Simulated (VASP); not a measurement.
The system is LiF.

```xyz
2
Lattice="0.0000 2.1446 2.1446 2.1446 0.0000 2.1446 2.1446 2.1446 0.0000" Properties=species:S:1:pos:R:3 pbc="T T T"
Li    0.0000    0.0000    0.0000
F     1.0723    1.0723    1.0723
```

Program: VASP 6.6.1. Alike in all runs: task single point; no spin polarisation; cell as given; smearing gaussian 0.01 eV. Hardware: 1 thread of Intel(R) Xeon(R) Platinum 8375C CPU @ 2.90GHz (Ice Lake), with other jobs on the host.

Question: Order these runs on this cell by their wall time, lowest first.
A. level r2SCAN; potentials or basis VASP PAW PBE potentials, release 64 (Li_sv, F); k mesh 6 × 6 × 6; cutoff (eV) 830
B. level PBE; potentials or basis VASP PAW PBE potentials, release 64 (Li_sv, F); k mesh 10 × 10 × 10; cutoff (eV) 750
C. level LDA; potentials or basis VASP PAW LDA potentials, release 64 (Li_sv, F); k mesh 6 × 6 × 6; cutoff (eV) 750

Answer: C (12 s), B (26 s), A (54 s).

Caveats: some runs use coarse meshes.
